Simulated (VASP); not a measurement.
# InAs in VASP: notebook, part 2 of 2

VASP 6.6.1. Earlier steps stand in the parts before.

## 4. Single point, PBE+D3(BJ) (layers slid over each other)

INCAR

```
SYSTEM = InAs
  PREC = Accurate
  ENCUT = 400
  EDIFF = 1E-6
  ISMEAR = 0
  SIGMA = 0.05
  LREAL = .False.
  LASPH = .True.
  NELM = 120
  ALGO = Normal
  ISIF = 2
  LWAVE = .False.
  LCHARG = .True.
  LDIPOL = .True.
  IDIPOL = 3
  DIPOL = 0.5 0.5 0.398
  GGA = PE
  IVDW = 12
  LELF = .True.
  LVHAR = .True.
  LVACPOTAV = .True.
  NBANDS = 26
  GGA_COMPAT = .False.
  NELMDL = -8
```

KPOINTS

```
regular mesh
0
Gamma
  6 6 1
  0 0 0
```

POSCAR

```
InAs
1.0
    4.3353547912      0.0000000000      0.0000000000
   -2.1676773956      3.7545273836      0.0000000000
    0.0000000000      0.0000000000     18.8390652132
In As
2 2
Direct
    0.3333333333      0.6666666667      0.2744049425
    1.2222222222     -0.2222222222      0.5562412516
    0.6666666667      0.3333333333      0.2388653550
    0.8888888889      0.1111111111      0.5207016641
```

Potentials or basis: VASP PAW PBE potentials, release 64 (In_d, As).

On the command line:

```console
cat potpaw_PBE.64/In_d/POTCAR potpaw_PBE.64/As/POTCAR > POTCAR
mpirun -np 1 vasp_std > vasp.out
```

OUTCAR:

```text
SYSTEM = InAs
   PREC = Accurate
   ENCUT = 400
   EDIFF = 1E-6
   ISMEAR = 0
   LREAL = .False.
   LASPH = .True.
   NELM = 120
   ISIF = 2
   GGA = PE
   IVDW = 12
   NELMDL = -8
 IVDW          = 12

 ion  position               nearest neighbor table
   1  0.333  0.667  0.274-   3 2.59   3 2.59   3 2.59
   2  0.222  0.778  0.556-   4 2.59   4 2.59   4 2.59
   3  0.667  0.333  0.239-   1 2.59   1 2.59   1 2.59
   4  0.889  0.111  0.521-   2 2.59   2 2.59   2 2.59

  LATTYP: Found a hexagonal cell.
 ALAT       =     4.3353547912
 C/A-ratio  =     4.3454494777

  Lattice vectors:

 A1 = (   4.3353547912,   0.0000000000,   0.0000000000)
 A2 = (  -2.1676773956,   3.7545273836,   0.0000000000)
 A3 = (   0.0000000000,   0.0000000000,  18.8390652132)

Analysis of symmetry for initial positions (statically):
=====================================================================
 Subroutine PRICEL returns:
 Original cell was already a primitive cell.

 Routine SETGRP: Setting up the symmetry group for a
 hexagonal supercell.

 Subroutine GETGRP returns: Found  2 space group operations
 (whereof  2 operations were pure point group operations)
 out of a pool of 24 trial point group operations.

The static configuration has the point symmetry C_1h.

Analysis of symmetry for dynamics (positions and initial velocities):
=====================================================================
 Subroutine PRICEL returns:
 Original cell was already a primitive cell.

 Routine SETGRP: Setting up the symmetry group for a
 hexagonal supercell.

 Subroutine GETGRP returns: Found  2 space group operations
 (whereof  2 operations were pure point group operations)
 out of a pool of 24 trial point group operations.

The dynamic configuration has the point symmetry C_1h.

 Subroutine INISYM returns: Found  2 space group operations
 (whereof  2 operations are pure point group operations),
 and found     1 'primitive' translations

[... 107 lines left out ...]
  volume/ion in A,a.u.               =      76.66       517.34
  Fermi-wavevector in a.u.,A,eV,Ry     =   0.801609  1.514821  8.742790  0.642577
  Thomas-Fermi vector in A             =   1.909129
   LORBIT       =      0    0 simple, 1 ext, 2 COOP (PROOUT), +10 PAW based schemes
   GGA     = PE    functional components
   LHFCALC =     F    Hartree Fock is set to
   AEXX    =    0.0000 exact exchange contribution
   IVDW    =    12    specifies the selected vdW correction
   LEPSILON=     F    determine dielectric tensor
   LRPA    =     F    only Hartree local field effects (RPA)
 non-spin polarized calculation
 Gauss-broadening in eV      SIGMA  =   0.05
  energy-cutoff  :      400.00
  volume of cell :      306.65
 maximum number of plane-waves:      5613
   NGX = 15   NGY = 15   NGZ = 61

 number of electron      36.0000000 magnetization

 dipolmoment           0.000000      0.000000     -0.153804 electrons x Angstroem

 Free energy of the ion-electron system (eV)
  ---------------------------------------------------
  ext. energy  EPLUGINS =         0.00000000
  ---------------------------------------------------
  free energy    TOTEN  =       -13.82180507 eV

  energy without entropy =      -13.82090026  energy(sigma->0) =      -13.82135267

 E-fermi :  -1.3130     XC(G=0):  -4.2724

 val. band max:       -1.3687007736   @ k =   0.0000   0.0000   0.0000
 cond. band min:      -1.2720682424   @ k =   0.0000   0.0000   0.0000
 fundamental gap:      0.0966325311
 Fermi energy:        -1.3129731340

 k-point     1 :       0.0000    0.0000    0.0000
  band No.  band energies     occupation
      1     -16.2050      2.00000
      2     -16.0906      2.00000
      3     -16.0906      2.00000
      4     -16.0049      2.00000
      5     -16.0047      2.00000
      6     -15.4568      2.00000
[... 366 lines left out ...]
     25       4.3707      0.00000
     26       4.7630      0.00000

------------------------ aborting loop because EDIFF is reached ----------------------------------------

 Edisp (eV)   -0.64521

 E8    (eV) :    -0.3046

  FORCE on cell =-STRESS in cart. coord.  units (eV):
  Direction    XX          YY          ZZ          XY          YZ          ZX
  --------------------------------------------------------------------------------------
  -------------------------------------------------------------------------------------
  Total      -0.02325    -0.03953    -0.48728    -0.01409    -0.00231     0.00399
  in kB      -0.12149    -0.20652    -2.54595    -0.07364    -0.01205     0.02087
  external pressure =       -0.96 kB  Pullay stress =        0.00 kB

 VOLUME and BASIS-vectors are now :
 -----------------------------------------------------------------------------
  energy-cutoff  :      400.00
  volume of cell :      306.65
      direct lattice vectors                 reciprocal lattice vectors
     4.335354791  0.000000000  0.000000000     0.230661629  0.133172554  0.000000000
    -2.167677396  3.754527384  0.000000000     0.000000000  0.266345108  0.000000000
     0.000000000  0.000000000 18.839065213     0.000000000  0.000000000  0.053081190

 POSITION                                       TOTAL-FORCE (eV/Angst)
 -----------------------------------------------------------------------------------
     -0.00000      2.50302      5.16953         0.004450     -0.002569      0.097391
     -0.72256      2.92019     10.47907        -0.005241      0.003026     -0.024147
      2.16768      1.25151      4.50000        -0.005342      0.003084     -0.005370
      3.61280      0.41717      9.80953         0.006133     -0.003541     -0.067874
 -----------------------------------------------------------------------------------
    total drift:                                0.000440     -0.000254     -0.001932

  FREE ENERGIE OF THE ION-ELECTRON SYSTEM (eV)
  ---------------------------------------------------
  free  energy   TOTEN  =       -14.4670174889 eV

  energy  without entropy=      -14.4661126819  energy(sigma->0) =      -14.46656509

 vacuum level on the upper side and lower side of the slab         2.391         4.101
```

Run time: 2.5 min. Hardware: 1 thread of Intel Xeon 8481C, shared host; peak memory 0.34 GiB.

What came out:

* Free energy: -14.4670 eV
* Largest force: 0.098 eV/Å
* Band gap on the k mesh: 0.10 eV
* Dispersion energy per atom: -0.161 eV

Forces on the atoms (eV/Å):
```
In   0.004 -0.003  0.097
In  -0.005  0.003 -0.024
As  -0.005  0.003 -0.005
As   0.006 -0.004 -0.068
```

Levels at points of the mesh, in eV from the valence-band top:
```tsv
k point	band 16	band 17	band 18	band 19	band 20	band 21
(0.00, 0.00, 0.00)	-0.75	0.00	0.00	0.10	0.85	2.41
(0.50, 0.00, 0.00)	-1.25	-1.23	-0.47	0.94	1.66	2.02
(0.50, 0.50, 0.00)	-1.25	-1.24	-0.46	0.92	1.66	2.04
```

Caveat: the cell differs from its parent crystal (layers slid over each other); semilocal functionals underestimate gaps, and a narrow one can read as zero; spin-orbit coupling is left out, which moves the levels of the heavy elements.

## 5. Single point, PBE+D3(BJ) (layers slid over each other)

INCAR

```
SYSTEM = InAs
PREC = Accurate
ENCUT = 400
EDIFF = 1E-6
ISMEAR = 0
SIGMA = 0.05
LREAL = .False.
LASPH = .True.
NELM = 120
ALGO = Normal
ISIF = 2
LWAVE = .False.
LCHARG = .False.
LDIPOL = .True.
IDIPOL = 3
DIPOL = 0.5 0.5 0.373
GGA = PE
IVDW = 12
NBANDS = 26
GGA_COMPAT = .False.
NELMDL = -8
```

KPOINTS is that of step 4.

POSCAR

```
InAs
1.0
    4.3353547912      0.0000000000      0.0000000000
   -2.1676773956      3.7545273836      0.0000000000
    0.0000000000      0.0000000000     18.8390652132
In As
2 2
Direct
    0.3333333333      0.6666666667      0.2744049425
    1.2222222222     -0.2222222222      0.5068757449
    0.6666666667      0.3333333333      0.2388653550
    0.8888888889      0.1111111111      0.4713361574
```

Potentials or basis: VASP PAW PBE potentials, release 64 (In_d, As).

On the command line:

```console
cat potpaw_PBE.64/In_d/POTCAR potpaw_PBE.64/As/POTCAR > POTCAR
mpirun -np 1 vasp_std > vasp.out
```

OUTCAR:

```text
SYSTEM = InAs
   PREC = Accurate
   ENCUT = 400
   EDIFF = 1E-6
   ISMEAR = 0
   LREAL = .False.
   LASPH = .True.
   NELM = 120
   ISIF = 2
   GGA = PE
   IVDW = 12
   NELMDL = -8
 IVDW          = 12

 ion  position               nearest neighbor table
   1  0.333  0.667  0.274-   3 2.59   3 2.59   3 2.59
   2  0.222  0.778  0.507-   4 2.59   4 2.59   4 2.59
   3  0.667  0.333  0.239-   1 2.59   1 2.59   1 2.59
   4  0.889  0.111  0.471-   2 2.59   2 2.59   2 2.59

  LATTYP: Found a hexagonal cell.
 ALAT       =     4.3353547912
 C/A-ratio  =     4.3454494777

  Lattice vectors:

 A1 = (   4.3353547912,   0.0000000000,   0.0000000000)
 A2 = (  -2.1676773956,   3.7545273836,   0.0000000000)
 A3 = (   0.0000000000,   0.0000000000,  18.8390652132)

Analysis of symmetry for initial positions (statically):
=====================================================================
 Subroutine PRICEL returns:
 Original cell was already a primitive cell.

 Routine SETGRP: Setting up the symmetry group for a
 hexagonal supercell.

 Subroutine GETGRP returns: Found  2 space group operations
 (whereof  2 operations were pure point group operations)
 out of a pool of 24 trial point group operations.

The static configuration has the point symmetry C_1h.

Analysis of symmetry for dynamics (positions and initial velocities):
=====================================================================
 Subroutine PRICEL returns:
 Original cell was already a primitive cell.

 Routine SETGRP: Setting up the symmetry group for a
 hexagonal supercell.

 Subroutine GETGRP returns: Found  2 space group operations
 (whereof  2 operations were pure point group operations)
 out of a pool of 24 trial point group operations.

The dynamic configuration has the point symmetry C_1h.

 Subroutine INISYM returns: Found  2 space group operations
 (whereof  2 operations are pure point group operations),
[... 111 lines left out ...]
  Thomas-Fermi vector in A             =   1.909129
   LORBIT       =      0    0 simple, 1 ext, 2 COOP (PROOUT), +10 PAW based schemes
   GGA     = PE    functional components
   LHFCALC =     F    Hartree Fock is set to
   AEXX    =    0.0000 exact exchange contribution
   IVDW    =    12    specifies the selected vdW correction
   LEPSILON=     F    determine dielectric tensor
   LRPA    =     F    only Hartree local field effects (RPA)
 non-spin polarized calculation
 Gauss-broadening in eV      SIGMA  =   0.05
  energy-cutoff  :      400.00
  volume of cell :      306.65
 maximum number of plane-waves:      5613
   NGX = 15   NGY = 15   NGZ = 61

 number of electron      35.9999996 magnetization

 dipolmoment           0.000000      0.000000     -0.151097 electrons x Angstroem

 Free energy of the ion-electron system (eV)
  ---------------------------------------------------
  ext. energy  EPLUGINS =         0.00000000
  ---------------------------------------------------
  free energy    TOTEN  =       -13.84489058 eV

  energy without entropy =      -13.84468176  energy(sigma->0) =      -13.84478617

 E-fermi :  -1.3003     XC(G=0):  -4.1609

 val. band max:       -1.3841961109   @ k =   0.0000   0.0000   0.0000
 cond. band min:      -1.2280064808   @ k =   0.0000   0.0000   0.0000
 fundamental gap:      0.1561896301
 Fermi energy:        -1.3003050000

 k-point     1 :       0.0000    0.0000    0.0000
  band No.  band energies     occupation
      1     -16.2219      2.00000
      2     -16.1089      2.00000
      3     -16.1085      2.00000
      4     -16.0240      2.00000
      5     -16.0226      2.00000
      6     -15.4703      2.00000
[... 366 lines left out ...]
     25       4.4080      0.00000
     26       4.9031      0.00000

------------------------ aborting loop because EDIFF is reached ----------------------------------------

 vacuum level on the upper side and lower side of the slab       (xc-potential included)        -0.820         0.807

 Edisp (eV)   -0.73658

 E8    (eV) :    -0.3512

  FORCE on cell =-STRESS in cart. coord.  units (eV):
  Direction    XX          YY          ZZ          XY          YZ          ZX
  --------------------------------------------------------------------------------------
  -------------------------------------------------------------------------------------
  Total      -0.02793    -0.08103    -0.57840    -0.04598    -0.02450     0.04243
  in kB      -0.14594    -0.42336    -3.02202    -0.24025    -0.12801     0.22171
  external pressure =       -1.20 kB  Pullay stress =        0.00 kB

 VOLUME and BASIS-vectors are now :
 -----------------------------------------------------------------------------
  energy-cutoff  :      400.00
  volume of cell :      306.65
      direct lattice vectors                 reciprocal lattice vectors
     4.335354791  0.000000000  0.000000000     0.230661629  0.133172554  0.000000000
    -2.167677396  3.754527384  0.000000000     0.000000000  0.266345108  0.000000000
     0.000000000  0.000000000 18.839065213     0.000000000  0.000000000  0.053081190

 POSITION                                       TOTAL-FORCE (eV/Angst)
 -----------------------------------------------------------------------------------
     -0.00000      2.50302      5.16953         0.029084     -0.016792      0.148100
     -0.72256      2.92019      9.54907        -0.032781      0.018926      0.011846
      2.16768      1.25151      4.50000        -0.039504      0.022808     -0.003001
      3.61280      0.41717      8.87953         0.043201     -0.024942     -0.156946
 -----------------------------------------------------------------------------------
    total drift:                                0.000364     -0.000210      0.000185

  FREE ENERGIE OF THE ION-ELECTRON SYSTEM (eV)
  ---------------------------------------------------
  free  energy   TOTEN  =       -14.5814664009 eV

  energy  without entropy=      -14.5812575791  energy(sigma->0) =      -14.58136199

 vacuum level on the upper side and lower side of the slab         2.381         4.072
```

It took 1.7 min on 1 thread of Intel Xeon 8481C, shared host; peak memory 0.34 GiB.

What came out:

* Free energy: -14.5815 eV
* Largest force: 0.165 eV/Å
* Band gap on the k mesh: 0.16 eV
* Dispersion energy per atom: -0.184 eV

Forces in eV/Å, atoms in the order of the input:
```
In   0.029 -0.017  0.148
In  -0.033  0.019  0.012
As  -0.040  0.023 -0.003
As   0.043 -0.025 -0.157
```

Caveat: the cell differs from its parent crystal (layers slid over each other); semilocal functionals underestimate gaps, and a narrow one can read as zero; spin-orbit coupling is left out, which moves the levels of the heavy elements.

## 6. The runs side by side

| cell | gap on the mesh (eV) | largest force (eV/Å) |
| --- | --- | --- |
| as given, atomic positions A | 0.06 | 0.22 |
| as given, atomic positions B | 0.10 | 0.16 |
| as given, atomic positions C | 0.10 | 0.10 |
| as given, atomic positions D | 0.16 | 0.16 |

Alike in all rows: task single point; level PBE+D3(BJ); potentials or basis VASP PAW PBE potentials, release 64 (In_d, As); no spin polarisation; k mesh 6 × 6 × 1; cutoff (eV) 400; smearing gaussian 0.05 eV.

Caveats: semilocal functionals underestimate gaps, and a narrow one can read as zero; spin-orbit coupling is left out, which moves the levels of the heavy elements.

Total energies depend on the potentials used, so only differences within one code and one set of settings carry meaning.
